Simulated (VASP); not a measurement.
# Ge (P6_3/mmc) in VASP: further runs

Runs on Ge. Level: PBEsol. Tasks: single point, relaxation of cell and atoms.

All numbers are computed with VASP 6.6.1; they aren't measurements. Logs are shortened: lines on timing, memory, paths and dates and some standing lists are left out, and cuts for length are marked.

### Step 1. The cell of the first run

It takes space group P6_3/mmc (No. 194, hexagonal). Conventional cell: a = 2.913 Å, b = 2.913 Å, c = 5.002 Å, α = 90.00°, β = 90.00°, γ = 120.00°. Within 3.8 Å of Ge (site symmetry -6m2) lie 12 Ge at 2.91 to 3.01 Å.

This isn't the form of Ge at room conditions, which is diamond.

### Step 2. Single point, PBEsol

INCAR reads:

```
PREC = Accurate ; ENCUT = 520
EDIFF = 1E-6 ; ISMEAR = 0
SIGMA = 0.1 ; LREAL = False
LASPH = True ; NELM = 60
ALGO = Fast ; ISIF = 2
LWAVE = False ; LCHARG = False
GGA = PS ; NBANDS = 21
```

KPOINTS reads:

```
Automatic mesh
0
Gamma
  18 18 10
```

POSCAR reads:

```
Ge
1.0
    2.9132651216      0.0000000000      0.0000000000
   -1.4566325608      2.5229616033      0.0000000000
    0.0000000000      0.0000000000      5.0024785825
Ge
2
Direct
    0.3333333333      0.6666666667      0.2500000000
    0.6666666667      0.3333333333      0.7500000000
```

Potentials or basis: VASP PAW PBE potentials, release 64 (Ge_d).

Run with:

```bash
$ cat potpaw_PBE.64/Ge_d/POTCAR > POTCAR
$ mpirun -np 1 vasp_std > vasp.out
```

OUTCAR:

```text
PREC = Accurate
   ENCUT = 520
   EDIFF = 1E-6
   ISMEAR = 0
   LREAL = False
   LASPH = True
   NELM = 60
   ISIF = 2
   GGA = PS

 ion  position               nearest neighbor table
   1  0.333  0.667  0.250-
   2  0.667  0.333  0.750-

  LATTYP: Found a hexagonal cell.
 ALAT       =     2.9132651216
 C/A-ratio  =     1.7171381161

  Lattice vectors:

 A1 = (   2.9132651216,   0.0000000000,   0.0000000000)
 A2 = (  -1.4566325608,   2.5229616033,   0.0000000000)
 A3 = (   0.0000000000,   0.0000000000,   5.0024785825)

Analysis of symmetry for initial positions (statically):
=====================================================================
 Subroutine PRICEL returns:
 Original cell was already a primitive cell.

 Routine SETGRP: Setting up the symmetry group for a
 hexagonal supercell.

 Subroutine GETGRP returns: Found 24 space group operations
 (whereof 12 operations were pure point group operations)
 out of a pool of 24 trial point group operations.

The static configuration has the point symmetry D_3d.
 The point group associated with its full space group is D_6h.

Analysis of symmetry for dynamics (positions and initial velocities):
=====================================================================
 Subroutine PRICEL returns:
 Original cell was already a primitive cell.

 Routine SETGRP: Setting up the symmetry group for a
 hexagonal supercell.

 Subroutine GETGRP returns: Found 24 space group operations
 (whereof 12 operations were pure point group operations)
 out of a pool of 24 trial point group operations.

The dynamic configuration has the point symmetry D_3d.
 The point group associated with its full space group is D_6h.

 Subroutine INISYM returns: Found 24 space group operations
 (whereof 12 operations are pure point group operations),
 and found     1 'primitive' translations

----------------------------------------------------------------------------------------

                                     Primitive cell

  volume of cell :      36.7685

  direct lattice vectors                    reciprocal lattice vectors
     2.913265122  0.000000000  0.000000000     0.343257465  0.198179790  0.000000000
    -1.456632561  2.522961603  0.000000000     0.000000000  0.396359579  0.000000000
     0.000000000  0.000000000  5.002478583     0.000000000  0.000000000  0.199900906

  length of vectors
     2.913265122  2.913265122  5.002478583     0.396359579  0.396359579  0.199900906

  position of ions in fractional coordinates (direct lattice)
     0.333333333  0.666666667  0.250000000
     0.666666667  0.333333333  0.750000000

  ion indices of the primitive-cell ions
   primitive index   ion index
                 1           1
                 2           2

----------------------------------------------------------------------------------------

 KPOINTS: Automatic mesh

Automatic generation of k-mesh.
 Grid dimensions read from file:
 generate k-points for:   18   18   10

 Generating k-lattice:

  Cartesian coordinates                     Fractional coordinates (reciprocal lattice)
     0.019069859  0.011009988  0.000000000     0.055555556  0.000000000  0.000000000
     0.000000000  0.022019977  0.000000000     0.000000000  0.055555556  0.000000000
     0.000000000  0.000000000  0.019990091     0.000000000  0.000000000  0.100000000

  Length of vectors
     0.022019977  0.022019977  0.019990091

  Shift w.r.t. Gamma in fractional coordinates (k-lattice)
     0.000000000  0.000000000  0.000000000

 Subroutine IBZKPT returns following result:
 ===========================================

 Found    222 irreducible k-points:

 Following reciprocal coordinates:
            Coordinates               Weight
  0.000000  0.000000  0.000000      1.000000
  0.055556  0.000000  0.000000      6.000000
  0.111111  0.000000  0.000000      6.000000
  0.166667 -0.000000  0.000000      6.000000
  0.222222  0.000000  0.000000      6.000000
  0.277778 -0.000000  0.000000      6.000000
[... 16 lines left out ...]
  0.333333  0.111111  0.000000     12.000000
  0.388889  0.111111  0.000000     12.000000
 [... further k-points ...]
   k-points           NKPTS =    222   k-points in BZ     NKDIM =    222   number of bands    NBANDS=     21
   number of dos      NEDOS =    301   number of ions     NIONS =      2
   total plane-waves  NPLWV =  23040
   dimension x,y,z NGX =    24 NGY =   24 NGZ =   40
   dimension x,y,z NGXF=    48 NGYF=   48 NGZF=   80
   ions per type =               2
   NGX,Y,Z   is equivalent  to a cutoff of  13.70, 13.70, 13.29 a.u.
   NGXF,Y,Z  is equivalent  to a cutoff of  27.39, 27.39, 26.59 a.u.
 SYSTEM =  unknown system
   PREC   = accura    normal or accurate (medium, high low for compatibility)
   ISTART =      0    job   : 0-new  1-cont  2-samecut
   ICHARG =      2    charge: 1-file 2-atom 10-const
   ISPIN  =      1    spin polarized calculation?
   LNONCOLLINEAR =      F non collinear calculations
   LSORBIT =      F    spin-orbit coupling
   LASPH  =      T    aspherical Exc in radial PAW
   ENCUT  =  520.0 eV  38.22 Ry    6.18 a.u.   5.42  5.42  9.30*2*pi/ulx,y,z
   NELM   =     60;   NELMIN=  2; NELMDL= -5     # of ELM steps
   EDIFF  = 0.1E-05   stopping-criterion for ELM
   LREAL  =      F    real-space projection
   EDIFFG = 0.1E-04   stopping-criterion for IOM
   NSW    =      0    number of steps for IOM
   IBRION =     -1    ionic relax: 0-MD 1-quasi-New 2-CG
   NFREE  =      0    steps in history (QN), initial steepest desc. (CG)
   ISIF   =      2    stress and relaxation
   ISYM   =      2    0-nonsym 1-usesym 2-fastsym
   POTIM  = 0.5000    time-step for ionic-motion
   TEBEG  =    0.0;   TEEND  =   0.0 temperature during run
   PSTRESS=    0.0 pullay stress
   NELECT =      28.0000    total number of electrons
   NUPDOWN=      -1.0000    fix difference up-down
   EMIN   =  10.00;   EMAX   =-10.00  energy-range for DOS
   EFERMI =   0.00;   METHOD = LEGACY
   ISMEAR =     0;   SIGMA  =   0.10  broadening in eV -4-tet -1-fermi 0-gaus
   EFERMI_NEDOS =   21; number of points for ismear=-14 and -15
   IALGO  =     68    algorithm
   IMIX   =      4    mixing-type and parameters
     AMIX     =   0.40;   BMIX     =  1.00
     AMIX_MAG =   1.60;   BMIX_MAG =  1.00
  volume/ion in A,a.u.               =      18.38       124.06
  Fermi-wavevector in a.u.,A,eV,Ry     =   1.494981  2.825104 30.408570  2.234967
  Thomas-Fermi vector in A             =   2.607184
   LORBIT       =      0    0 simple, 1 ext, 2 COOP (PROOUT), +10 PAW based schemes
   GGA     = PS    functional components
   LHFCALC =     F    Hartree Fock is set to
   AEXX    =    0.0000 exact exchange contribution
   IVDW    =     0    specifies the selected vdW correction
   LEPSILON=     F    determine dielectric tensor
   LRPA    =     F    only Hartree local field effects (RPA)
 non-spin polarized calculation
 RMM-DIIS sequential band-by-band and
 Gauss-broadening in eV      SIGMA  =   0.10
  energy-cutoff  :      520.00
  volume of cell :       36.77
 maximum number of plane-waves:      1020
 NGX is ok and might be reduce to    24
   NGX = 11   NGY = 11   NGZ = 19

 number of electron      27.9999969 magnetization

 Free energy of the ion-electron system (eV)
  ---------------------------------------------------
  ext. energy  EPLUGINS =         0.00000000
  ---------------------------------------------------
  free energy    TOTEN  =        -9.32494767 eV

  energy without entropy =       -9.32065866  energy(sigma->0) =       -9.32280317

 E-fermi :   6.9449     XC(G=0): -11.5671

 val. band max:        6.9222875061   @ k =   0.3333   0.3333   0.1000
 cond. band min:       6.9473232962   @ k =   0.3333   0.2222   0.4000
 fundamental gap:      0.0250357901
 Fermi energy:         6.9449314015

 k-point     1 :       0.0000    0.0000    0.0000
  band No.  band energies     occupation
      1     -17.7359      2.00000
      2     -17.7310      2.00000
      3     -17.7215      2.00000
      4     -17.7215      2.00000
      5     -17.7149      2.00000
      6     -17.7149      2.00000
[... 13 lines left out ...]
     20      19.6592      0.00000
     21      21.5873      0.00000

 k-point     2 :       0.0556    0.0000    0.0000
  band No.  band energies     occupation
      1     -17.7353      2.00000
      2     -17.7301      2.00000
      3     -17.7206      2.00000
      4     -17.7182      2.00000
      5     -17.7142      2.00000
      6     -17.7117      2.00000
[... 13 lines left out ...]
     20      20.0056      0.00000
     21      20.6950      0.00000

 k-point     3 :       0.1111    0.0000    0.0000
  band No.  band energies     occupation
      1     -17.7380      2.00000
      2     -17.7261      2.00000
      3     -17.7190      2.00000
      4     -17.7087      2.00000
      5     -17.7086      2.00000
      6     -17.7024      2.00000
[... 13 lines left out ...]
     20      20.4139      0.00000
     21      21.1250      0.00000

 k-point     4 :       0.1667   -0.0000    0.0000
  band No.  band energies     occupation
      1     -17.7454      2.00000
      2     -17.7211      2.00000
      3     -17.7171      2.00000
      4     -17.6955      2.00000
      5     -17.6939      2.00000
      6     -17.6900      2.00000
[... 13 lines left out ...]
     20      19.5884      0.00000
     21      20.7729      0.00000

 k-point     5 :       0.2222    0.0000    0.0000
  band No.  band energies     occupation
      1     -17.7547      2.00000
      2     -17.7249      2.00000
      3     -17.7055      2.00000
      4     -17.7000      2.00000
      5     -17.6893      2.00000
      6     -17.6788      2.00000
[... 13 lines left out ...]
     20      18.6485      0.00000
     21      20.7293      0.00000
[... 382 lines left out ...]
     20      17.7416      0.00000
     21      19.9664      0.00000

 k-point    22 :       0.2778    0.1111    0.0000
  band No.  band energies     occupation
      1     -17.7597      2.00000
      2     -17.7243      2.00000
      3     -17.7233      2.00000
      4     -17.7026      2.00000
      5     -17.6885      2.00000
      6     -17.6689      2.00000
[... 13 lines left out ...]
     20      17.2705      0.00000
     21      20.4326      0.00000

 k-point    23 :       0.3333    0.1111    0.0000
  band No.  band energies     occupation
      1     -17.7662      2.00000
      2     -17.7326      2.00000
      3     -17.7264      2.00000
      4     -17.7043      2.00000
      5     -17.6765      2.00000
      6     -17.6758      2.00000
[... 13 lines left out ...]
     20      16.9310      0.00000
     21      21.0511      0.00000

 k-point    24 :       0.3889    0.1111    0.0000
  band No.  band energies     occupation
      1     -17.7705      2.00000
      2     -17.7388      2.00000
      3     -17.7281      2.00000
      4     -17.7049      2.00000
      5     -17.6807      2.00000
      6     -17.6676      2.00000
[... 13 lines left out ...]
     20      16.7267      0.00000
     21      21.6493      0.00000

 [... further k-points ...]

------------------------ aborting loop because EDIFF is reached ----------------------------------------

  FORCE on cell =-STRESS in cart. coord.  units (eV):
  Direction    XX          YY          ZZ          XY          YZ          ZX
  --------------------------------------------------------------------------------------
  -------------------------------------------------------------------------------------
  Total       -0.0258874     -0.0258874     -0.0361116      0.0000000     -0.0000000     -0.0000000
  in kB       -1.1280360     -1.1280360     -1.5735539      0.0000000     -0.0000000     -0.0000000
  external PRESSURE =      -1.2765420 kB  Pullay stress =       0.0000000 kB

 VOLUME and BASIS-vectors are now :
 -----------------------------------------------------------------------------
  energy-cutoff  :      520.00
  volume of cell :       36.77
      direct lattice vectors                 reciprocal lattice vectors
     2.913265122  0.000000000  0.000000000     0.343257465  0.198179790  0.000000000
    -1.456632561  2.522961603  0.000000000     0.000000000  0.396359579  0.000000000
     0.000000000  0.000000000  5.002478583     0.000000000  0.000000000  0.199900906

 POSITION                                       TOTAL-FORCE (eV/Angst)
 -----------------------------------------------------------------------------------
     -0.00000      1.68197      1.25062         0.000000     -0.000000     -0.000000
      1.45663      0.84099      3.75186        -0.000000      0.000000      0.000000
 -----------------------------------------------------------------------------------
    total drift:                               -0.000000      0.000000      0.000000

  FREE ENERGIE OF THE ION-ELECTRON SYSTEM (eV)
  ---------------------------------------------------
  free  energy   TOTEN  =        -9.3249476693 eV

  energy  without entropy=       -9.3206586627  energy(sigma->0) =       -9.32280317
```

Wall time 3.5 min (1 thread of Intel Xeon 8259CL, shared host); peak memory 0.26 GiB.

What came out:

```yaml
Free_energy: -9.3249 eV
Pressure: -0.1 GPa
Band_gap_on_the_k_mesh: zero (bands 14 and 15 overlap by 10.67 eV)
```

Caveat: the PAW data sets were made with another functional, which shifts forces and pressure a little.

### Step 3. Single point, PBEsol

This run uses another cell than the first one, of 9.32 Å³/atom.

INCAR reads:

```
PREC = Accurate
ENCUT = 520
EDIFF = 1E-7
ISMEAR = 0
SIGMA = 0.1
LREAL = False
LASPH = True
NELM = 100
ALGO = Normal
ISIF = 2
LWAVE = False
LCHARG = False
GGA = PS
NBANDS = 21
```

KPOINTS reads:

```
regular mesh
0
Gamma
  12 12 6
```

POSCAR reads:

```
Ge
1.0
    2.3868228466      0.0000000000      0.0000000000
   -1.1934114233      2.0670492195      0.0000000000
    0.0000000000      0.0000000000      3.7780126532
Ge
2
Direct
    0.3333333333      0.6666666667      0.2500000000
    0.6666666667      0.3333333333      0.7500000000
```

Potentials or basis: VASP PAW PBE potentials, release 64 (Ge_d).

Run with:

```bash
$ cat potpaw_PBE.64/Ge_d/POTCAR > POTCAR
$ mpirun -np 1 vasp_std > vasp.out
```

Run time: 26 s. Hardware: 1 thread of Intel Xeon 8259CL, shared host; peak memory 0.14 GiB.

It converged, with:

```
Free energy            : -2.3604 eV
Pressure               : 230.7 GPa
Band gap on the k mesh : zero (bands 14 and 15 overlap by 17.88 eV)
```

Stress tensor (GPa, compression positive):
```
223.58   0.00   0.00
  0.00 223.58   0.00
  0.00   0.00 244.95
```

Levels at points of the mesh, in eV from the Fermi level:
| k point | band 11 | band 12 | band 13 | band 14 | band 15 | band 16 | band 17 | band 18 |
| --- | --- | --- | --- | --- | --- | --- | --- | --- |
| (0.00, 0.00, 0.00) | -21.69 | -11.30 | -9.43 | 11.99 | 11.99 | 14.62 | 14.62 | 15.33 |
| (0.50, 0.00, 0.00) | -12.32 | -12.24 | -2.86 | -2.05 | -0.13 | 0.18 | 3.34 | 8.87 |
| (0.00, 0.00, 0.50) | -18.90 | -18.90 | 3.15 | 3.15 | 14.45 | 14.45 | 14.45 | 14.45 |
| (0.50, 0.00, 0.50) | -10.53 | -10.53 | -8.36 | -8.36 | 6.48 | 6.48 | 9.64 | 9.64 |

Caveat: the cell stands under pressure; the PAW data sets were made with another functional, which shifts forces and pressure a little.

### Step 4. Single point, PBEsol

This run uses another cell than the first one, of 18.31 Å³/atom.

INCAR reads:

```
PREC = Accurate
ENCUT = 520
EDIFF = 1E-6
ISMEAR = 0
SIGMA = 0.1
LREAL = F
LASPH = T
NELM = 100
ALGO = Fast
ISIF = 2
LWAVE = F
LCHARG = F
GGA = PS
NBANDS = 21
```

KPOINTS is that of step 3.

POSCAR reads:

```
Ge
1.0
    2.9848618065      0.0000000000      0.0000000000
   -1.4924309033      2.5849661512      0.0000000000
    0.0000000000      0.0000000000      4.7470436968
Ge
2
Direct
    0.3333333333      0.6666666667      0.2500000000
    0.6666666667      0.3333333333      0.7500000000
```

Run with:

```bash
$ cat potpaw_PBE.64/Ge_d/POTCAR > POTCAR
$ mpirun -np 1 vasp_std > vasp.out
```

Run time: 45 s. Hardware: 1 thread of Intel Xeon 8259CL, shared host; peak memory 0.18 GiB.

The run converged. Its results:

```
Free energy            : -9.3357 eV
Pressure               : -0.1 GPa
Band gap on the k mesh : zero (bands 14 and 15 overlap by 9.81 eV)
```

Stress tensor (GPa, compression positive):
```
-0.13  0.00  0.00
 0.00 -0.13  0.00
 0.00  0.00 -0.05
```

Levels at points of the mesh, in eV from the Fermi level:
```
           k point  band 11  band 12  band 13  band 14  band 15  band 16  band 17  band 18
(0.00, 0.00, 0.00)   -13.25    -7.44    -5.44     6.79     6.79     8.85     8.85    10.09
(0.50, 0.00, 0.00)    -8.34    -7.01    -2.23    -1.23    -0.81     1.51     2.61     6.60
(0.00, 0.00, 0.50)   -11.59   -11.59     1.88     1.88     7.92     7.92     7.92     7.92
(0.50, 0.00, 0.50)    -6.91    -6.91    -4.84    -4.84     4.26     4.26     5.12     5.12
```

Caveat: the PAW data sets were made with another functional, which shifts forces and pressure a little.

### Step 5. Relaxation of cell and atoms, PBEsol

This run uses another cell than the first one, of 9.32 Å³/atom.

INCAR reads:

```
SYSTEM = Ge
PREC = Accurate
ENCUT = 600
EDIFF = 1E-6
ISMEAR = 0
SIGMA = 0.1
LREAL = .False.
LASPH = .True.
NELM = 100
ALGO = Normal
ISIF = 3
LWAVE = .False.
LCHARG = .False.
GGA = PS
IBRION = 2
NSW = 80
EDIFFG = -0.05
```

KPOINTS reads:

```
regular mesh
0
Gamma
  12 12 6
  0 0 0
```

POSCAR reads:

```
Ge
1.0
    2.3868228466      0.0000000000      0.0000000000
   -1.1934114233      2.0670492195      0.0000000000
    0.0000000000      0.0000000000      3.7780126532
Ge
2
Direct
    0.3333333333      0.6666666667      0.2500000000
    0.6666666667      0.3333333333      0.7500000000
```

Run with:

```bash
$ cat potpaw_PBE.64/Ge_d/POTCAR > POTCAR
$ mpirun -np 1 vasp_std > vasp.out
```

Wall time 3.3 min (1 thread of Intel Xeon 8259CL, shared host); peak memory 0.15 GiB.

Results (log left out):

```yaml
Free_energy: -9.2975 eV
Relaxed_volume: 18.23 Å³/atom
Relaxed_cell: a = 2.970 Å, b = 2.970 Å, c = 4.775 Å, α = 90.00°, β = 90.00°, γ = 120.00°
Space_group_after_relaxing_to_0.1_Å: P6_3/mmc (No. 194)
Energy_gained_by_relaxing: 3468.4 meV/atom
Ionic_steps: 8
Pressure_after_relaxing: 0.1 GPa
Band_gap_on_the_k_mesh: zero (bands 14 and 15 overlap by 9.99 eV)
```

Stress tensor (GPa, compression positive):
```
 0.32  0.00  0.00
 0.00  0.32  0.00
 0.00  0.00 -0.31
```

The path:
```tsv
step	energy change (eV)	largest force (eV/Å)	pressure (GPa)	volume (Å³)
1	0.0000	0.0000	230.38	18.64
2	-1.2537	0.0000	-44.88	83.16
3	-6.7316	0.0000	-8.54	43.30
4	-6.8451	0.0000	-6.27	40.84
5	-6.9343	0.0000	1.08	35.93
6	-6.9365	0.0000	0.04	36.54
7	-6.9352	0.0000	-0.95	36.98
8	-6.9368	0.0000	0.11	36.47
```

Final structure:
```xyz
2
Lattice="2.9696 0.0000 0.0000 -1.4848 2.5718 0.0000 0.0000 0.0000 4.7749" Properties=species:S:1:pos:R:3 pbc="T T T"
Ge    0.0000    1.7145    1.1937
Ge    1.4848    0.8573    3.5812
```

Levels at points of the mesh, in eV from the Fermi level:
| k point | band 11 | band 12 | band 13 | band 14 | band 15 | band 16 | band 17 | band 18 |
| --- | --- | --- | --- | --- | --- | --- | --- | --- |
| (0.00, 0.00, 0.00) | -13.31 | -7.60 | -5.53 | 6.96 | 6.96 | 8.99 | 8.99 | 9.92 |
| (0.50, 0.00, 0.00) | -8.31 | -7.01 | -2.32 | -1.35 | -0.83 | 1.48 | 2.72 | 6.70 |
| (0.00, 0.00, 0.50) | -11.67 | -11.67 | 1.69 | 1.69 | 8.06 | 8.06 | 8.06 | 8.06 |
| (0.50, 0.00, 0.50) | -6.90 | -6.90 | -4.88 | -4.88 | 4.34 | 4.34 | 5.05 | 5.05 |

Caveat: the volume moved by over 15 % at a fixed basis, so the end points are rough; the PAW data sets were made with another functional, which shifts forces and pressure a little.

### Step 6. The runs side by side

```tsv
task	cell	k mesh	cutoff (eV)	gap on the mesh (eV)	pressure (GPa)
single point	a = 2.913, b = 2.913, c = 5.002 Å, angles 90.0, 90.0, 120.0°, 2 atoms	18 × 18 × 10	520	none	-0.1
single point	a = 2.387, b = 2.387, c = 3.778 Å, angles 90.0, 90.0, 120.0°, 2 atoms	12 × 12 × 6	520	none	230.7
single point	a = 2.985, b = 2.985, c = 4.747 Å, angles 90.0, 90.0, 120.0°, 2 atoms	12 × 12 × 6	520	none	-0.1
relaxation of cell and atoms	relaxed from a = 2.387, b = 2.387, c = 3.778 Å, angles 90.0, 90.0, 120.0°, 2 atoms	12 × 12 × 6	600	none	0.1
```

Alike in all rows: level PBEsol; potentials or basis VASP PAW PBE potentials, release 64 (Ge_d); no spin polarisation; smearing gaussian 0.1 eV.

Caveats: the PAW data sets were made with another functional, which shifts forces and pressure a little; the cell stands under pressure (at least some runs); the volume moved by over 15 % at a fixed basis, so the end points are rough (at least some runs).

Total energies depend on the potentials used, so only differences within one code and one set of settings carry meaning.
